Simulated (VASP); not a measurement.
# GaP (R-3m) in VASP: G0W0 quasiparticle levels with PBEsol

Aim: the G0W0 quasiparticle levels of GaP with PBEsol.

Program: VASP 6.6.1. These are calculated values, not measurements. Logs are shortened: lines on timing, memory, paths and dates and some standing lists are left out, and cuts for length are marked.

### 1 The cell of the first run

Symmetry: R-3m, No. 166, trigonal system. The conventional cell has a = 3.886 Å, b = 3.886 Å, c = 19.292 Å, α = 90.00°, β = 90.00°, γ = 120.00°. Ga (site symmetry 3m) has 3 P at 2.40 Å and 1 Ga at 2.49 Å within 3.2 Å. P (site symmetry 3m) has 1 P at 2.21 Å and 3 Ga at 2.40 Å within 2.9 Å.

### 2 G0W0 quasiparticle levels, PBEsol

POSCAR reads:

```
GaP
1.0
    1.9430151755      1.1218003346      6.4308101003
   -1.9430151755      1.1218003346      6.4308101003
    0.0000000000     -2.2436006692      6.4308101003
Ga P
2 2
Direct
    0.5646280000      0.5646280000      0.5646280000
    0.4353720000      0.4353720000      0.4353720000
    0.9426110000      0.9426110000      0.9426110000
    0.0573890000      0.0573890000      0.0573890000
```

INCAR.step1 reads:

```
SYSTEM = GaP
PREC = Accurate
ENCUT = 500
EDIFF = 1E-8
ISMEAR = 0
SIGMA = 0.01
LREAL = .False.
LASPH = .True.
NELM = 60
ALGO = Normal
LWAVE = .True.
LCHARG = .False.
GGA = PS
```

INCAR.step2 reads:

```
SYSTEM = GaP
PREC = Accurate
ENCUT = 500
EDIFF = 1E-8
ISMEAR = 0
SIGMA = 0.01
LREAL = .False.
LASPH = .True.
NELM = 1
ALGO = Exact
LWAVE = .True.
LCHARG = .False.
GGA = PS
NBANDS = 269
LOPTICS = .True.
ISTART = 1
```

INCAR.step3 reads:

```
SYSTEM = GaP
PREC = Accurate
ENCUT = 500
EDIFF = 1E-8
ISMEAR = 0
SIGMA = 0.01
LREAL = .False.
LASPH = .True.
ALGO = EVGW0
LWAVE = .False.
LCHARG = .False.
GGA = PS
NELMGW = 1
NBANDS = 269
ENCUTGW = 120.0
NOMEGA = 48
PRECFOCK = Fast
ISTART = 1
NBANDSGW = 26
```

KPOINTS reads:

```
Automatic mesh
0
Gamma
  6 6 6
  0 0 0
```

Potentials or basis: VASP PAW PBE potentials, release 64 (Ga_d_GW, P_GW).

Run with:

```
> cat potpaw_PBE.64/Ga_d_GW/POTCAR potpaw_PBE.64/P_GW/POTCAR > POTCAR
> cp INCAR.step1 INCAR
> mpirun -np 1 vasp_std > vasp.out
> cp INCAR.step2 INCAR
> mpirun -np 1 vasp_std > vasp.out
> cp INCAR.step3 INCAR
> mpirun -np 1 vasp_std > vasp.out
```

OUTCAR:

```text
SYSTEM = GaP
   PREC = Accurate
   ENCUT = 500
   EDIFF = 1E-8
   ISMEAR = 0
   LREAL = .False.
   LASPH = .True.
   GGA = PS
   NELMGW = 1
   ENCUTGW = 120.0
   PRECFOCK = Fast
   ISTART = 1

 ion  position               nearest neighbor table
   1  0.565  0.565  0.565-   3 2.40   3 2.40   3 2.40   2 2.49
   2  0.435  0.435  0.435-   4 2.40   4 2.40   4 2.40   1 2.49
   3  0.943  0.943  0.943-   4 2.21   1 2.40   1 2.40   1 2.40
   4  0.057  0.057  0.057-   3 2.21   2 2.40   2 2.40   2 2.40

  LATTYP: Found a trigonal (rhomboedric) cell.
 ALAT       =     6.8109516596
 COS(alpha) =     0.8372328403

  Lattice vectors:

 A1 = (   1.9430151755,   1.1218003346,   6.4308101003)
 A2 = (  -1.9430151755,   1.1218003346,   6.4308101003)
 A3 = (   0.0000000000,  -2.2436006692,   6.4308101003)

Analysis of symmetry for initial positions (statically):
=====================================================================
 Subroutine PRICEL returns:
 Original cell was already a primitive cell.

 Routine SETGRP: Setting up the symmetry group for a
 trigonal (rhombohedral) supercell.

 Subroutine GETGRP returns: Found 12 space group operations
 (whereof 12 operations were pure point group operations)
 out of a pool of 12 trial point group operations.

The static configuration has the point symmetry D_3d.

Analysis of symmetry for dynamics (positions and initial velocities):
=====================================================================
 Subroutine PRICEL returns:
 Original cell was already a primitive cell.

 Routine SETGRP: Setting up the symmetry group for a
 trigonal (rhombohedral) supercell.

 Subroutine GETGRP returns: Found 12 space group operations
 (whereof 12 operations were pure point group operations)
 out of a pool of 12 trial point group operations.

The dynamic configuration has the point symmetry D_3d.

 Subroutine INISYM returns: Found 12 space group operations
 (whereof 12 operations are pure point group operations),
 and found     1 'primitive' translations

----------------------------------------------------------------------------------------

                                     Primitive cell

  volume of cell :      84.1025

  direct lattice vectors                    reciprocal lattice vectors
[... 43 lines left out ...]

 Found     32 irreducible k-points:

 Following reciprocal coordinates:
            Coordinates               Weight
  0.000000  0.000000  0.000000      1.000000
  0.166667  0.000000  0.000000      6.000000
  0.333333 -0.000000 -0.000000      6.000000
  0.500000  0.000000 -0.000000      3.000000
  0.166667  0.166667 -0.000000      6.000000
  0.333333  0.166667 -0.000000     12.000000
[... 16 lines left out ...]
  0.500000  0.500000  0.166667      6.000000
 -0.333333  0.500000  0.166667     12.000000
 [... further k-points ...]
   k-points           NKPTS =     32   k-points in BZ     NKDIM =    216   number of bands    NBANDS=    269
   number of dos      NEDOS =    301   number of ions     NIONS =      4
   total plane-waves  NPLWV = 125000
   dimension x,y,z NGX =    50 NGY =   50 NGZ =   50
   dimension x,y,z NGXF=   100 NGYF=  100 NGZF=  100
   ions per type =               2   2
   NGX,Y,Z   is equivalent  to a cutoff of  12.20, 12.20, 12.20 a.u.
   NGXF,Y,Z  is equivalent  to a cutoff of  24.41, 24.41, 24.41 a.u.
 SYSTEM =  GaP
   PREC   = accura    normal or accurate (medium, high low for compatibility)
   ISTART =      1    job   : 0-new  1-cont  2-samecut
   ICHARG =      0    charge: 1-file 2-atom 10-const
   ISPIN  =      1    spin polarized calculation?
   LNONCOLLINEAR =      F non collinear calculations
   LSORBIT =      F    spin-orbit coupling
   LASPH  =      T    aspherical Exc in radial PAW
   ENCUT  =  500.0 eV  36.75 Ry    6.06 a.u.  12.42 12.42 12.42*2*pi/ulx,y,z
   NELM   =     60;   NELMIN=  2; NELMDL=  0     # of ELM steps
   EDIFF  = 0.1E-07   stopping-criterion for ELM
   LREAL  =      F    real-space projection
   EDIFFG = 0.1E-06   stopping-criterion for IOM
   NSW    =      0    number of steps for IOM
   IBRION =     -1    ionic relax: 0-MD 1-quasi-New 2-CG
   NFREE  =      0    steps in history (QN), initial steepest desc. (CG)
   ISIF   =      0    stress and relaxation
   ISYM   =      3    0-nonsym 1-usesym 2-fastsym
   POTIM  = 0.5000    time-step for ionic-motion
   TEBEG  =    0.0;   TEEND  =   0.0 temperature during run
   PSTRESS=    0.0 pullay stress
   NELECT =      36.0000    total number of electrons
   NUPDOWN=      -1.0000    fix difference up-down
   EMIN   =  10.00;   EMAX   =-10.00  energy-range for DOS
   EFERMI =   0.00;   METHOD = LEGACY
   ISMEAR =     0;   SIGMA  =   0.01  broadening in eV -4-tet -1-fermi 0-gaus
   EFERMI_NEDOS =   21; number of points for ismear=-14 and -15
   IALGO  =     38    algorithm
   IMIX   =      4    mixing-type and parameters
     AMIX     =   0.40;   BMIX     =  1.00
     AMIX_MAG =   1.60;   BMIX_MAG =  1.00
  volume/ion in A,a.u.               =      21.03       141.89
  Fermi-wavevector in a.u.,A,eV,Ry     =   1.233785  2.331515 20.711129  1.522225
  Thomas-Fermi vector in A             =   2.368501
   LORBIT       =      0    0 simple, 1 ext, 2 COOP (PROOUT), +10 PAW based schemes
   GGA     = PS    functional components
   LHFCALC =     T    Hartree Fock is set to
   PRECFOCK=fast      Normal, Fast or Accurate (Low or Medium for compatibility)
   ENCUT4O =  -1.0   cutoff for four orbital integrals eV
   NKREDX  =     1    reduce k-point grid by
   NKREDY  =     1    reduce k-point grid by
   NKREDZ  =     1    reduce k-point grid by
   AEXX    =    1.0000 exact exchange contribution
   HFSCREEN=    0.0000 screening length (either q_TF or 0.3 A-1)
   HFSCREENC=   0.0000 screening length for correlation (either q_TF or 0.3 A-1)
   ENCUTFOCK=  -1.0 apply spherical cutoff to Coloumb kernel
   IVDW    =     0    specifies the selected vdW correction
   LEPSILON=     F    determine dielectric tensor
   LRPA    =     F    only Hartree local field effects (RPA)
   LRPAFORCE           =     F    calculate RPA forces
   ENCUTGW             = 120.0    cutoff for response function in eV
   ENCUTGWSOFT         =  96.0    soft cutoff for Coulomb kernel in GW response function in eV
   ENCUTLF             =  -1.0    cutoff for local field effects
   NELMGW              =     1    number of iterations in solving QP/BSE equation
   NELMHF              =     1    number of iterations in the inner HF iteration
   NKREDLFX            =     1    NKREDLFY  =   1   NKREDLFZ  =   1
 non-spin polarized calculation
 Gauss-broadening in eV      SIGMA  =   0.01
  energy-cutoff  :      500.00
  volume of cell :       84.10
 maximum number of plane-waves:      2151
 NGX is ok and might be reduce to    50
   NGX = 25   NGY = 25   NGZ = 25
 maximum number of plane-waves:       261
 NGX is ok and might be reduce to    28

 QP shifts <psi_nk| G(iteration)W_0 |psi_nk>: iteration 1
 for sc-GW calculations column KS-energies equals QP-energies in previous step
 and V_xc(KS)=  KS-energies - (<T + V_ion + V_H > + <T+V_H+V_ion>^1  + <V_x>^1)

 k-point   1 :       0.0000    0.0000    0.0000
  band No.  KS-energies  QP-energies   sigma(KS)   V_xc(KS)     V^pw_x(r,r')   Z            occupation Imag(sigma)

      1     -10.5029     -12.8567     -25.0366     -21.4752     -34.7369       0.6609       2.0000       0.2171
      2     -10.3747     -12.7923     -25.2906     -21.6669     -35.0137       0.6671       2.0000       0.2177
      3     -10.3747     -12.7923     -25.2906     -21.6669     -35.0137       0.6671       2.0000       0.2177
      4     -10.3605     -12.7929     -25.3101     -21.6729     -35.0114       0.6688       2.0000       0.2093
      5     -10.3605     -12.7929     -25.3101     -21.6729     -35.0114       0.6688       2.0000       0.2093
      6     -10.3088     -12.7527     -25.3852     -21.7327     -35.0725       0.6691       2.0000       0.1866
[... 708 lines left out ...]
     25      11.9124      12.1802     -10.5211     -10.8835      -4.9574       0.7390       0.0000      -0.2707
     26      12.0155      12.2608     -10.5259     -10.8607      -4.8463       0.7328       0.0000      -0.2811

 [... further k-points ...]
```

OUTCAR.step1:

```text
SYSTEM = GaP
   PREC = Accurate
   ENCUT = 500
   EDIFF = 1E-8
   ISMEAR = 0
   LREAL = .False.
   LASPH = .True.
   NELM = 60
[... 828 lines left out ...]
      0.00000      0.00000      8.39938         0.000000     -0.000000      0.038134
      0.00000      0.00000     18.18526         0.000000     -0.000000     -0.114604
      0.00000      0.00000      1.10717         0.000000      0.000000      0.114604
 -----------------------------------------------------------------------------------
    total drift:                                0.000000     -0.000000      0.000000

  FREE ENERGIE OF THE ION-ELECTRON SYSTEM (eV)
  ---------------------------------------------------
  free  energy   TOTEN  =       -19.2637019719 eV

  energy  without entropy=      -19.2637019719  energy(sigma->0) =      -19.26370197
```

It took 7.6 h on 1 thread of Intel Xeon Platinum 8559C (Emerald Rapids), shared host; peak memory 3.1 GiB.

What came out:

```
Quasiparticle gap                                   : 1.28 eV
Least direct quasiparticle gap                      : 1.72 eV
Band gap of the starting levels on the mesh         : 0.73 eV
Least direct gap of the starting levels on the mesh : 1.03 eV
```

Caveat: bands, screening cutoff and mesh are small and nothing is extrapolated, so the quasiparticle values aren't converged.
